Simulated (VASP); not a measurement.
# HgP in VASP: single point with PBE

Aim: the single point of HgP with PBE.

All numbers are computed with VASP 6.6.1; they aren't measurements. Logs are shortened: lines on timing, memory, paths and dates and some standing lists are left out, and cuts for length are marked.

**1. The cell of the first run**

The cell holds a sheet with vacuum, 2 atoms: a = 4.765 Å, b = 4.765 Å, c = 14.000 Å, α = 90.00°, β = 90.00°, γ = 90.00°.

The cell was generated, and may not be a known phase.

**2. Single point, PBE**

INCAR reads:

```
ALGO     = Normal         # electronic algorithm
DIPOL    = 0.5 0.5 0.500
EDIFF    = 1E-6           # SCF threshold, eV
ENCUT    = 400            # plane-wave cutoff, eV
GGA      = PE             # functional
GGA_COMPAT= False        
IDIPOL   = 3            
ISIF     = 2              # what is computed and relaxed
ISMEAR   = 0              # smearing method
LASPH    = True           # aspherical terms in the spheres
LCHARG   = False          # write CHGCAR
LDIPOL   = True         
LREAL    = False          # projectors in reciprocal space
LWAVE    = False          # write WAVECAR
NBANDS   = 16             # bands
NELM     = 120            # most SCF steps
NELMDL   = -8           
PREC     = Accurate       # precision mode
SIGMA    = 0.1            # smearing width, eV
```

KPOINTS reads:

```
k-points
0
Gamma
  4 4 1
```

POSCAR reads:

```
HgP
1.0
    4.7653600000      0.0000000000      0.0000000000
    0.0000000000      4.7653600000      0.0000000000
    0.0000000000      0.0000000000     14.0000000000
Hg P
1 1
Direct
    0.0000000000      0.0000000000      0.5000000000
    0.5000000000      0.5000000000      0.5000000000
```

Potentials or basis: VASP PAW PBE potentials, release 64 (Hg, P).

On the command line:

```console
$ cat potpaw_PBE.64/Hg/POTCAR potpaw_PBE.64/P/POTCAR > POTCAR
$ mpirun -np 1 vasp_std > vasp.out
```

OUTCAR:

```text
EDIFF = 1E-6
   ENCUT = 400
   GGA = PE
   ISIF = 2
   ISMEAR = 0
   LASPH = True
   LREAL = False
   NELM = 120
   NELMDL = -8
   PREC = Accurate

 ion  position               nearest neighbor table
   1  0.000  0.000  0.500-   2 3.37   2 3.37   2 3.37   2 3.37
   2  0.500  0.500  0.500-   1 3.37   1 3.37   1 3.37   1 3.37

  LATTYP: Found a simple tetragonal cell.
 ALAT       =     4.7653600000
 C/A-ratio  =     2.9378682828

  Lattice vectors:

 A1 = (   4.7653600000,   0.0000000000,   0.0000000000)
 A2 = (   0.0000000000,   4.7653600000,   0.0000000000)
 A3 = (   0.0000000000,   0.0000000000,  14.0000000000)

Analysis of symmetry for initial positions (statically):
=====================================================================
 Subroutine PRICEL returns:
 Original cell was already a primitive cell.

 Routine SETGRP: Setting up the symmetry group for a
 simple tetragonal supercell.

 Subroutine GETGRP returns: Found 16 space group operations
 (whereof 16 operations were pure point group operations)
 out of a pool of 16 trial point group operations.

The static configuration has the point symmetry D_4h.

Analysis of symmetry for dynamics (positions and initial velocities):
=====================================================================
 Subroutine PRICEL returns:
 Original cell was already a primitive cell.

 Routine SETGRP: Setting up the symmetry group for a
 simple tetragonal supercell.

 Subroutine GETGRP returns: Found 16 space group operations
 (whereof 16 operations were pure point group operations)
 out of a pool of 16 trial point group operations.

The dynamic configuration has the point symmetry D_4h.

 Subroutine INISYM returns: Found 16 space group operations
 (whereof 16 operations are pure point group operations),
 and found     1 'primitive' translations

----------------------------------------------------------------------------------------

                                     Primitive cell

  volume of cell :     317.9212

  direct lattice vectors                    reciprocal lattice vectors
     4.765360000  0.000000000  0.000000000     0.209847734  0.000000000  0.000000000
     0.000000000  4.765360000  0.000000000     0.000000000  0.209847734  0.000000000
     0.000000000  0.000000000 14.000000000     0.000000000  0.000000000  0.071428571

  length of vectors
     4.765360000  4.765360000 14.000000000     0.209847734  0.209847734  0.071428571
[... 66 lines left out ...]
   IBRION =     -1    ionic relax: 0-MD 1-quasi-New 2-CG
   NFREE  =      0    steps in history (QN), initial steepest desc. (CG)
   ISIF   =      2    stress and relaxation
   ISYM   =      2    0-nonsym 1-usesym 2-fastsym
   POTIM  = 0.5000    time-step for ionic-motion
   TEBEG  =    0.0;   TEEND  =   0.0 temperature during run
   PSTRESS=    0.0 pullay stress
   NELECT =      17.0000    total number of electrons
   NUPDOWN=      -1.0000    fix difference up-down
   EMIN   =  10.00;   EMAX   =-10.00  energy-range for DOS
   EFERMI =   0.00;   METHOD = LEGACY
   ISMEAR =     0;   SIGMA  =   0.10  broadening in eV -4-tet -1-fermi 0-gaus
   EFERMI_NEDOS =   21; number of points for ismear=-14 and -15
   IALGO  =     38    algorithm
   IMIX   =      4    mixing-type and parameters
     AMIX     =   0.40;   BMIX     =  1.00
     AMIX_MAG =   1.60;   BMIX_MAG =  1.00
  volume/ion in A,a.u.               =     158.96      1072.72
  Fermi-wavevector in a.u.,A,eV,Ry     =   0.616763  1.165512  5.175602  0.380396
  Thomas-Fermi vector in A             =   1.674607
   LORBIT       =      0    0 simple, 1 ext, 2 COOP (PROOUT), +10 PAW based schemes
   GGA     = PE    functional components
   LHFCALC =     F    Hartree Fock is set to
   AEXX    =    0.0000 exact exchange contribution
   IVDW    =     0    specifies the selected vdW correction
   LEPSILON=     F    determine dielectric tensor
   LRPA    =     F    only Hartree local field effects (RPA)
 non-spin polarized calculation
 Gauss-broadening in eV      SIGMA  =   0.10
  energy-cutoff  :      400.00
  volume of cell :      317.92
 maximum number of plane-waves:      5812
 NGX is ok and might be reduce to    32

 number of electron      17.0000005 magnetization

 dipolmoment           0.000000      0.000000      0.000000 electrons x Angstroem

 Free energy of the ion-electron system (eV)
  ---------------------------------------------------
  ext. energy  EPLUGINS =         0.00000000
  ---------------------------------------------------
  free energy    TOTEN  =        -2.02930942 eV

  energy without entropy =       -1.98685854  energy(sigma->0) =       -2.00808398

 E-fermi :  -4.0971     XC(G=0):  -2.5978

 val. band max:       -4.1655199625   @ k =   0.2500   0.2500   0.0000
 cond. band min:      -4.0894923978   @ k =   0.2500   0.0000   0.0000
 fundamental gap:      0.0760275648
 Fermi energy:        -4.0971032694

 k-point     1 :       0.0000    0.0000    0.0000
  band No.  band energies     occupation
      1     -12.9135      2.00000
      2      -9.7613      2.00000
      3      -9.7357      2.00000
      4      -9.6888      2.00000
      5      -9.6888      2.00000
      6      -9.6594      2.00000
[... 91 lines left out ...]
      3      -9.7099      2.00000
      4      -9.6986      2.00000
      5      -9.6485      2.00000
      6      -9.5202      2.00000
[... 8 lines left out ...]
     15       2.5479      0.00000
     16       3.3965      0.00000

------------------------ aborting loop because EDIFF is reached ----------------------------------------

 vacuum level on the upper side and lower side of the slab       (xc-potential included)        -0.008        -0.008

  FORCE on cell =-STRESS in cart. coord.  units (eV):
  Direction    XX          YY          ZZ          XY          YZ          ZX
  --------------------------------------------------------------------------------------
  -------------------------------------------------------------------------------------
  Total       -4.8376065     -4.8376065     -0.0185326      0.0000000     -0.0000000      0.0000000
  in kB      -24.3793239    -24.3793239     -0.0933960      0.0000000     -0.0000000      0.0000000
  external PRESSURE =     -16.2840146 kB  Pullay stress =       0.0000000 kB

 VOLUME and BASIS-vectors are now :
 -----------------------------------------------------------------------------
  energy-cutoff  :      400.00
  volume of cell :      317.92
      direct lattice vectors                 reciprocal lattice vectors
     4.765360000  0.000000000  0.000000000     0.209847734  0.000000000  0.000000000
     0.000000000  4.765360000  0.000000000     0.000000000  0.209847734  0.000000000
     0.000000000  0.000000000 14.000000000     0.000000000  0.000000000  0.071428571

 POSITION                                       TOTAL-FORCE (eV/Angst)
 -----------------------------------------------------------------------------------
      0.00000      0.00000      7.00000         0.000000      0.000000      0.000000
      2.38268      2.38268      7.00000         0.000000      0.000000      0.000000
 -----------------------------------------------------------------------------------
    total drift:                               -0.000000      0.000000      0.000000

  FREE ENERGIE OF THE ION-ELECTRON SYSTEM (eV)
  ---------------------------------------------------
  free  energy   TOTEN  =        -2.0293094222 eV

  energy  without entropy=       -1.9868585429  energy(sigma->0) =       -2.00808398

 vacuum level on the upper side and lower side of the slab         1.217         1.217
```

OSZICAR:

```text
N       E                     dE             d eps       ncg     rms          rms(c)
DAV:   1     0.103607780239E+03    0.10361E+03   -0.41795E+03   192   0.577E+02
DAV:   2     0.555898627006E+01   -0.98049E+02   -0.89569E+02   256   0.141E+02
DAV:   3    -0.213690745316E+01   -0.76959E+01   -0.75894E+01   240   0.499E+01
[... 12 lines left out ...]
DAV:  16    -0.202928145098E+01   -0.38745E-04   -0.63599E-06   208   0.619E-03    0.139E-03
DAV:  17    -0.202929894269E+01   -0.17492E-04   -0.45952E-06   200   0.493E-03    0.186E-03
DAV:  18    -0.202930722605E+01   -0.82834E-05   -0.26827E-06   192   0.424E-03    0.103E-03
DAV:  19    -0.202930873380E+01   -0.15077E-05   -0.19929E-07   160   0.145E-03    0.410E-04
DAV:  20    -0.202930942221E+01   -0.68842E-06   -0.96913E-08   144   0.705E-04
   1 F= -.20293094E+01 E0= -.20080840E+01  d E =-.424509E-01
```

Wall time 41 s (1 thread of Intel Xeon 8481C, shared host); peak memory 0.29 GiB.

What came out:

| Item | Value |
| --- | --- |
| Free energy | -2.0293 eV |
| Band gap on the k mesh | zero (an odd number of electrons rules out a gap without spin polarisation) |

Levels at points of the mesh, in eV from the Fermi level:
```csv
k point,band 6,band 7,band 8,band 9,band 10,band 11
"(0.00, 0.00, 0.00)",-5.56,-1.96,-0.35,-0.29,-0.29,4.12
"(0.50, 0.00, 0.00)",-5.58,-3.22,0.01,0.36,1.66,3.65
"(0.50, 0.50, 0.00)",-5.42,-2.08,-1.21,-1.21,0.10,4.66
```

Caveat: spin-orbit coupling is left out, which moves the levels of the heavy elements; an odd number of electrons without spin polarisation forces a metal; a magnetic or distorted state may lie lower.

The gap in the log of VASP goes by the Fermi energy; the results here count the filled bands.